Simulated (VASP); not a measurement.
# MgH2 (P4_2/mnm) in VASP: relaxation of cell and atoms with r2SCAN

Aim: the relaxation of cell and atoms of MgH2 with r2SCAN.

Program: VASP 6.6.1. These are calculated values, not measurements. Logs are shortened: lines on timing, memory, paths and dates and some standing lists are left out, and cuts for length are marked.

### Step 1. The cell of the first run

Symmetry: P4_2/mnm, No. 136, tetragonal system. The conventional cell has a = 4.518 Å, b = 4.518 Å, c = 3.012 Å, α = 90.00°, β = 90.00°, γ = 90.00°. Mg (site symmetry mmm) has 6 H at 1.95 to 1.96 Å within 2.6 Å. H (site symmetry m2m) has 3 Mg at 1.95 to 1.96 Å and 1 H at 2.50 Å within 2.6 Å.

### Step 2. Relaxation of cell and atoms, r2SCAN

POSCAR reads:

```
MgH2
1.0
    4.5178551150      0.0000000000      0.0000000000
    0.0000000000      4.5178551150      0.0000000000
    0.0000000000      0.0000000000      3.0120664632
Mg H
2 4
Direct
    0.0000000000      0.0000000000      0.0000000000
    0.5000000000      0.5000000000      0.5000000000
    0.3044392695      0.3044392695      0.0000000000
    0.1955607305      0.8044392695      0.5000000000
    0.6955607305      0.6955607305      0.0000000000
    0.8044392695      0.1955607305      0.5000000000
```

INCAR.step1 reads:

```
SYSTEM = MgH2
PREC = Accurate
ENCUT = 600
ISMEAR = 0
SIGMA = 0.02
LREAL = .FALSE.
LASPH = .TRUE.
NELM = 100
GGA = PE
ALGO = Normal
EDIFF = 1E-4
LWAVE = .TRUE.
LCHARG = .FALSE.
```

INCAR.step2 reads:

```
SYSTEM = MgH2
PREC = Accurate
ENCUT = 600
EDIFF = 1E-7
ISMEAR = 0
SIGMA = 0.02
LREAL = .FALSE.
LASPH = .TRUE.
NELM = 100
ALGO = Normal
ISIF = 3
LWAVE = .FALSE.
LCHARG = .FALSE.
METAGGA = R2SCAN
LMIXTAU = .TRUE.
IBRION = 2
NSW = 70
EDIFFG = -0.005
ISTART = 1
```

KPOINTS reads:

```
regular mesh
0
G
  6 6 8
  0 0 0
```

Potentials or basis: VASP PAW PBE potentials, release 64 (Mg, H).

The run is started by

```bash
$ cat potpaw_PBE.64/Mg/POTCAR potpaw_PBE.64/H/POTCAR > POTCAR
$ cp INCAR.step1 INCAR
$ mpirun -np 1 vasp_std > vasp.out
$ cp INCAR.step2 INCAR
$ mpirun -np 1 vasp_std > vasp.out
```

OUTCAR:

```text
SYSTEM = MgH2
   PREC = Accurate
   ENCUT = 600
   EDIFF = 1E-7
   ISMEAR = 0
   LREAL = .FALSE.
   LASPH = .TRUE.
   NELM = 100
   ISIF = 3
   METAGGA = R2SCAN
   IBRION = 2
   NSW = 70
   EDIFFG = -0.005
   ISTART = 1

 ion  position               nearest neighbor table
   1  0.000  0.000  0.000-   3 1.95   5 1.95   4 1.96   6 1.96   4 1.96   6 1.96   2 3.53   2 3.53
                             2 3.53   2 3.53   2 3.53   2 3.53   2 3.53   2 3.53
   2  0.500  0.500  0.500-   4 1.95   6 1.95   5 1.96   3 1.96   3 1.96   5 1.96   1 3.53   1 3.53
                             1 3.53   1 3.53   1 3.53   1 3.53   1 3.53   1 3.53
   3  0.304  0.304  0.000-   1 1.95   2 1.96   2 1.96
   4  0.196  0.804  0.500-   2 1.95   1 1.96   1 1.96
   5  0.696  0.696  0.000-   1 1.95   2 1.96   2 1.96
   6  0.804  0.196  0.500-   2 1.95   1 1.96   1 1.96

  LATTYP: Found a simple tetragonal cell.
 ALAT       =     4.5178551150
 C/A-ratio  =     0.6667027575

  Lattice vectors:

 A1 = (   4.5178551150,   0.0000000000,   0.0000000000)
 A2 = (   0.0000000000,   4.5178551150,   0.0000000000)
 A3 = (   0.0000000000,   0.0000000000,   3.0120664632)

Analysis of symmetry for initial positions (statically):
=====================================================================
 Subroutine PRICEL returns:
 Original cell was already a primitive cell.

 Routine SETGRP: Setting up the symmetry group for a
 simple tetragonal supercell.

 Subroutine GETGRP returns: Found 16 space group operations
 (whereof  8 operations were pure point group operations)
 out of a pool of 16 trial point group operations.

The static configuration has the point symmetry D_2h.
 The point group associated with its full space group is D_4h.

Analysis of symmetry for dynamics (positions and initial velocities):
=====================================================================
 Subroutine PRICEL returns:
 Original cell was already a primitive cell.

 Routine SETGRP: Setting up the symmetry group for a
 simple tetragonal supercell.

 Subroutine GETGRP returns: Found 16 space group operations
 (whereof  8 operations were pure point group operations)
 out of a pool of 16 trial point group operations.

The dynamic configuration has the point symmetry D_2h.
 The point group associated with its full space group is D_4h.

 Subroutine INISYM returns: Found 16 space group operations
 (whereof  8 operations are pure point group operations),
 and found     1 'primitive' translations

----------------------------------------------------------------------------------------

                                     Primitive cell

  volume of cell :      61.4793

  direct lattice vectors                    reciprocal lattice vectors
     4.517855115  0.000000000  0.000000000     0.221343973  0.000000000  0.000000000
     0.000000000  4.517855115  0.000000000     0.000000000  0.221343973  0.000000000
     0.000000000  0.000000000  3.012066463     0.000000000  0.000000000  0.331997986

  length of vectors
     4.517855115  4.517855115  3.012066463     0.221343973  0.221343973  0.331997986

  position of ions in fractional coordinates (direct lattice)
     0.000000000  0.000000000  0.000000000
     0.500000000  0.500000000  0.500000000
     0.304439270  0.304439270  0.000000000
     0.195560730  0.804439270  0.500000000
     0.695560730  0.695560730  0.000000000
     0.804439270  0.195560730  0.500000000

  ion indices of the primitive-cell ions
   primitive index   ion index
                 1           1
                 2           2
                 3           3
                 4           4
                 5           5
                 6           6

----------------------------------------------------------------------------------------

 KPOINTS: regular mesh

Automatic generation of k-mesh.
 Grid dimensions read from file:
 generate k-points for:    6    6    8

 Generating k-lattice:

  Cartesian coordinates                     Fractional coordinates (reciprocal lattice)
     0.036890662  0.000000000  0.000000000     0.166666667  0.000000000  0.000000000
     0.000000000  0.036890662  0.000000000     0.000000000  0.166666667  0.000000000
     0.000000000  0.000000000  0.041499748     0.000000000  0.000000000  0.125000000

  Length of vectors
     0.036890662  0.036890662  0.041499748

  Shift w.r.t. Gamma in fractional coordinates (k-lattice)
     0.000000000  0.000000000  0.000000000

 Subroutine IBZKPT returns following result:
 ===========================================

 Found     50 irreducible k-points:

 Following reciprocal coordinates:
            Coordinates               Weight
  0.000000  0.000000  0.000000      1.000000
  0.166667  0.000000  0.000000      4.000000
  0.333333  0.000000  0.000000      4.000000
  0.500000  0.000000  0.000000      2.000000
  0.166667  0.166667  0.000000      4.000000
  0.333333  0.166667  0.000000      8.000000
[... 16 lines left out ...]
  0.333333  0.000000  0.250000      8.000000
  0.500000  0.000000  0.250000      4.000000
 [... further k-points ...]
   k-points           NKPTS =     50   k-points in BZ     NKDIM =     50   number of bands    NBANDS=      8
   number of dos      NEDOS =    301   number of ions     NIONS =      6
   total plane-waves  NPLWV =  31104
   dimension x,y,z NGX =    36 NGY =   36 NGZ =   24
   dimension x,y,z NGXF=    72 NGYF=   72 NGZF=   48
   ions per type =               2   4
   NGX,Y,Z   is equivalent  to a cutoff of  13.25, 13.25, 13.25 a.u.
   NGXF,Y,Z  is equivalent  to a cutoff of  26.49, 26.49, 26.49 a.u.
 SYSTEM =  MgH2
   PREC   = accura    normal or accurate (medium, high low for compatibility)
   ISTART =      1    job   : 0-new  1-cont  2-samecut
   ICHARG =      0    charge: 1-file 2-atom 10-const
   ISPIN  =      1    spin polarized calculation?
   LNONCOLLINEAR =      F non collinear calculations
   LSORBIT =      F    spin-orbit coupling
   LASPH  =      T    aspherical Exc in radial PAW
   ENCUT  =  600.0 eV  44.10 Ry    6.64 a.u.   9.02  9.02  6.02*2*pi/ulx,y,z
   NELM   =    100;   NELMIN=  2; NELMDL=  0     # of ELM steps
   EDIFF  = 0.1E-06   stopping-criterion for ELM
   LREAL  =      F    real-space projection
   EDIFFG = -.5E-02   stopping-criterion for IOM
   NSW    =     70    number of steps for IOM
   IBRION =      2    ionic relax: 0-MD 1-quasi-New 2-CG
   NFREE  =      1    steps in history (QN), initial steepest desc. (CG)
   ISIF   =      3    stress and relaxation
   ISYM   =      2    0-nonsym 1-usesym 2-fastsym
   POTIM  = 0.5000    time-step for ionic-motion
   TEBEG  =    0.0;   TEEND  =   0.0 temperature during run
   PSTRESS=    0.0 pullay stress
   NELECT =       8.0000    total number of electrons
   NUPDOWN=      -1.0000    fix difference up-down
   EMIN   =  10.00;   EMAX   =-10.00  energy-range for DOS
   EFERMI =   0.00;   METHOD = LEGACY
   ISMEAR =     0;   SIGMA  =   0.02  broadening in eV -4-tet -1-fermi 0-gaus
   EFERMI_NEDOS =   21; number of points for ismear=-14 and -15
   IALGO  =     38    algorithm
   IMIX   =      4    mixing-type and parameters
     AMIX     =   0.40;   BMIX     =  1.00
     AMIX_MAG =   1.60;   BMIX_MAG =  1.00
  volume/ion in A,a.u.               =      10.25        69.15
  Fermi-wavevector in a.u.,A,eV,Ry     =   0.829587  1.567692  9.363721  0.688214
  Thomas-Fermi vector in A             =   1.942159
   LORBIT       =      0    0 simple, 1 ext, 2 COOP (PROOUT), +10 PAW based schemes
   METAGGA = R2SCAN    functional components
   LHFCALC =     F    Hartree Fock is set to
   AEXX    =    0.0000 exact exchange contribution
   IVDW    =     0    specifies the selected vdW correction
   LEPSILON=     F    determine dielectric tensor
   LRPA    =     F    only Hartree local field effects (RPA)
 conjugate gradient relaxation of ions
 non-spin polarized calculation
 Gauss-broadening in eV      SIGMA  =   0.02
  energy-cutoff  :      600.00
  volume of cell :       61.48
 maximum number of plane-waves:      2076
   NGX = 19   NGY = 19   NGZ = 13

--------------------------------------- Ionic step        1  -------------------------------------------

 number of electron       8.0000003 magnetization

 Free energy of the ion-electron system (eV)
  ---------------------------------------------------
  ext. energy  EPLUGINS =         0.00000000
  ---------------------------------------------------
  free energy    TOTEN  =       -23.72393611 eV

  energy without entropy =      -23.72393611  energy(sigma->0) =      -23.72393611

------------------------ aborting loop because EDIFF is reached ----------------------------------------

  FORCE on cell =-STRESS in cart. coord.  units (eV):
  Direction    XX          YY          ZZ          XY          YZ          ZX
  --------------------------------------------------------------------------------------
  -------------------------------------------------------------------------------------
  Total       -0.4799767     -0.4799767     -0.5974829     -0.0000000      0.0000000      0.0000000
  in kB      -12.5083944    -12.5083944    -15.5706550     -0.0000000      0.0000000      0.0000000
  external PRESSURE =     -13.5291479 kB  Pullay stress =       0.0000000 kB
[... 185 lines left out ...]
  energy  without entropy=      -23.7306378580  energy(sigma->0) =      -23.73063786

--------------------------------------- Ionic step        6  -------------------------------------------

 number of electron       8.0000002 magnetization

 Free energy of the ion-electron system (eV)
  ---------------------------------------------------
  ext. energy  EPLUGINS =         0.00000000
  ---------------------------------------------------
  free energy    TOTEN  =       -23.73071823 eV

  energy without entropy =      -23.73071823  energy(sigma->0) =      -23.73071823

 E-fermi :  -0.7063     XC(G=0):  -8.7610

 val. band max:       -0.8122156538   @ k =   0.1667   0.1667   0.0000
 cond. band min:       3.6629932314   @ k =   0.3333   0.3333   0.5000
 fundamental gap:      4.4752088852
 Fermi energy:        -0.7062989879

 k-point     1 :       0.0000    0.0000    0.0000
  band No.  band energies     occupation
      1      -7.4349      2.00000
      2      -2.2912      2.00000
      3      -2.2912      2.00000
      4      -1.2035      2.00000
      5       4.4370      0.00000
      6       4.9391      0.00000
      7       9.1975      0.00000
      8       9.1975      0.00000
[... 243 lines left out ...]
 k-point    24 :       0.5000    0.0000    0.2500
  band No.  band energies     occupation
      1      -4.8713      2.00000
      2      -4.8713      2.00000
      3      -1.1423      2.00000
      4      -1.1423      2.00000
      5       5.6885      0.00000
      6       5.6885      0.00000
      7       7.3681      0.00000
      8       7.3681      0.00000

 [... further k-points ...]

------------------------ aborting loop because EDIFF is reached ----------------------------------------

  FORCE on cell =-STRESS in cart. coord.  units (eV):
  Direction    XX          YY          ZZ          XY          YZ          ZX
  --------------------------------------------------------------------------------------
  -------------------------------------------------------------------------------------
  Total       -0.0000415     -0.0000415      0.0028870      0.0000000      0.0000000      0.0000000
  in kB       -0.0011096     -0.0011096      0.0772136      0.0000000      0.0000000      0.0000000
  external PRESSURE =       0.0249982 kB  Pullay stress =       0.0000000 kB
[... 21 lines left out ...]
  FREE ENERGIE OF THE ION-ELECTRON SYSTEM (eV)
  ---------------------------------------------------
  free  energy   TOTEN  =       -23.7307182300 eV

  energy  without entropy=      -23.7307182300  energy(sigma->0) =      -23.73071823

 reached required accuracy - stopping structural energy minimisation
```

It took 7.4 min on 1 thread of Intel Xeon 8481C, shared host; peak memory 0.21 GiB.

Results:

* Free energy: -23.7307 eV
* Relaxed volume: 9.98 Å³/atom
* Relaxed cell: a = 4.476 Å, b = 4.476 Å, c = 2.990 Å, α = 90.00°, β = 90.00°, γ = 90.00°
* Space group after relaxing (to 0.1 Å): P4_2/mnm (No. 136)
* Energy gained by relaxing: 1.1 meV/atom
* Ionic steps: 6
* Pressure after relaxing: 0.0 GPa
* Band gap on the k mesh: 4.48 eV (least direct gap 5.27 eV)

Forces on the atoms (eV/Å):
```
Mg   0.000  0.000  0.000
Mg   0.000  0.000  0.000
H    0.002  0.002  0.000
H   -0.002  0.002  0.000
H   -0.002 -0.002  0.000
H    0.002 -0.002  0.000
```

The path:
| step | energy change (eV) | largest force (eV/Å) | pressure (GPa) | volume (Å³) |
| --- | --- | --- | --- | --- |
| 1 | 0.0000 | 0.0161 | -1.35 | 61.48 |
| 2 | -0.0050 | 0.0060 | -0.69 | 60.71 |
| 3 | -0.0066 | 0.0029 | -0.10 | 60.07 |
| 4 | -0.0066 | 0.0042 | -0.02 | 59.99 |
| 5 | -0.0067 | 0.0019 | -0.01 | 59.96 |
| 6 | -0.0068 | 0.0028 | 0.00 | 59.91 |

Final structure:
```
Mg H
1.0
     4.47606    0.00000    0.00000
     0.00000    4.47606    0.00000
     0.00000    0.00000    2.99003
Mg H
2 4
Direct
  0.00000 0.00000 0.00000
  0.50000 0.50000 0.50000
  0.30457 0.30457 0.00000
  0.19543 0.80457 0.50000
  0.69543 0.69543 0.00000
  0.80457 0.19543 0.50000
```

Caveat: the PAW data sets were made with another functional, which shifts forces and pressure a little. A k mesh can miss the band edges.
